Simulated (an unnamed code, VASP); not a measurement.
NaW3: VASP beside the unnamed code

```
Na W
1.0
     4.04966    0.00000    0.00000
     0.00000    4.04966    0.00000
     0.00000    0.00000    4.00804
Na W
1 3
Direct
  0.00000 0.00000 0.00000
  0.00000 0.50000 0.50000
  0.50000 0.00000 0.50000
  0.50000 0.50000 0.00000
```

Alike in both runs: task relaxation of cell and atoms; functional PBE; k mesh 12 × 12 × 12; occupations gaussian, width 0.1 eV; no spin polarisation.

|  | VASP | unnamed code |
| --- | --- | --- |
| version | VASP 6.6.1 | unnamed code |
| potentials or method | VASP PAW PBE potentials, release 64 (Na_pv, W_sv) | scalar-relativistic, plane waves, PAW |
| plane-wave cutoff (eV) | 500 | 420 |
| valence electrons in the cell | 49 | 51 |

|  | VASP | unnamed code | unnamed code less VASP |
| --- | --- | --- | --- |
| gap on the k mesh at the Fermi level, each at its own relaxed structure (eV) | none | none | - |
| relaxed volume (Å³/atom) | 16.64 | 16.62 | -0.023 |
| relaxed length of the cell vector where the two differ most in proportion (Å) | 4.066 | 4.064 | -0.0028 |

A gap of «none» marks a metal or a gap that the smearing closes. VASP's potentials hold 49 valence electrons a cell and the unnamed code's 51, so a difference there can come from the potentials and not from the codes.

Neither program's run includes spin-orbit coupling.

Time and hardware:

- unnamed code: 127 s of wall time on 1 thread of an Arm Neoverse V1, started by `dft run input.yaml --threads 1 --pin off --max-ram 2560MiB --backend cpu --events-out ev --progress --plain --runs-dir out`.

Each run was timed once on a shared host, so it is rough. The unnamed code's time covers its whole relaxation, of 5 steps. The unnamed code was a development build. These times show the scale of the cost.
